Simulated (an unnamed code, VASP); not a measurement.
Two plane-wave programs on ZnF2

```
Zn F
1.0
     0.00000    2.49265    2.49265
     2.49265    0.00000    2.49265
     2.49265    2.49265    0.00000
Zn F
1 2
Direct
  0.00000 0.00000 0.00000
  0.25000 0.25000 0.25000
  0.75000 0.75000 0.75000
```

Alike in both runs: task single point; functional r2SCAN; k mesh 6 × 6 × 6; no spin polarisation.

|  | VASP | unnamed code |
| --- | --- | --- |
| version | VASP 6.6.1 | unnamed code |
| potentials or method | VASP PAW PBE potentials, release 64 (Zn, F) | plane waves, PAW |
| plane-wave cutoff (eV) | 660 | 500 |
| occupations | gaussian, width 0.01 eV | fixed |
| valence electrons in the cell | 26 | 26 |

```csv
,VASP,unnamed code,unnamed code less VASP
gap on the k mesh at the Fermi level (eV),4.28,4.32,+0.038
```

VASP's potentials were made for PBE, not for r2SCAN.

Time and hardware:

|  | VASP | unnamed code |
| --- | --- | --- |
| wall time | not given | 3.2 s |
| run on | 1 core | 4 threads |
| processor | Intel Xeon 6975P-C (Granite Rapids) | Arm Neoverse V2 |
| launch command | `mpirun -np 1 vasp_std > vasp.out` | `dft run input.yaml --threads 4 --pin off --max-ram 3686MiB --backend cpu --events-out ev --progress --plain --runs-dir out` |

Each time is that of a single run on a shared host, so it is rough. A run may also have computed things that aren't shown. The unnamed code was a development build.
